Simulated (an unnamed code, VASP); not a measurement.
# Two plane-wave programs on ZrO2

```
CELL_PARAMETERS angstrom
5.26000 0.00000 0.00000
0.00000 5.06800 0.00000
0.00000 0.00000 5.07700
ATOMIC_POSITIONS crystal
Zr 0.96898 0.73294 0.75353
Zr 0.03102 0.26706 0.25353
Zr 0.46898 0.26706 0.75353
Zr 0.53102 0.73294 0.25353
O 0.63148 0.92870 0.88941
O 0.36852 0.07130 0.38941
O 0.13148 0.07130 0.88941
O 0.86852 0.92870 0.38941
O 0.76717 0.46096 0.00106
O 0.23283 0.53904 0.50106
O 0.26717 0.53904 0.00106
O 0.73283 0.46096 0.50106
```

Alike in both runs: functional PBE; k mesh 4 × 5 × 5; occupations fermi-dirac, width 0.02 eV; no spin polarisation.

The unnamed code relaxed the structure, and its values are those at the end. VASP's run is a single point on that final structure, the one shown.

```csv
,VASP,unnamed code
version,VASP 6.6.1,unnamed code
potentials or method,"VASP PAW PBE potentials, release 64 (Zr_sv, O)","plane-wave PAW, scalar-relativistic"
plane-wave cutoff (eV),520,420
valence electrons in the cell,96,96
```

The unnamed code gave:

```
gap on the k mesh at the Fermi level (eV) : 3.92
pressure (GPa)                            : 5.5
rms of the force components (eV/Å)        : 0.004
```

**Question.** Estimate VASP's values.

**Answer.** gap on the k mesh at the Fermi level (eV): 3.91; pressure (GPa): 5.9; rms of the force components (eV/Å): 0.010.

The unnamed code's warnings: stress scf threshold loose.

Time and hardware:

- unnamed code: 102 s of wall time on 1 thread of an Arm Neoverse V1, started by `dft run input.yaml --threads 1 --pin off --max-ram 2560MiB --backend cpu --events-out ev --progress --plain --runs-dir out`.

Each time is that of a single run on a host shared with other jobs, which can slow it. The unnamed code's time covers its whole relaxation, of 6 steps. The unnamed code was a development build.
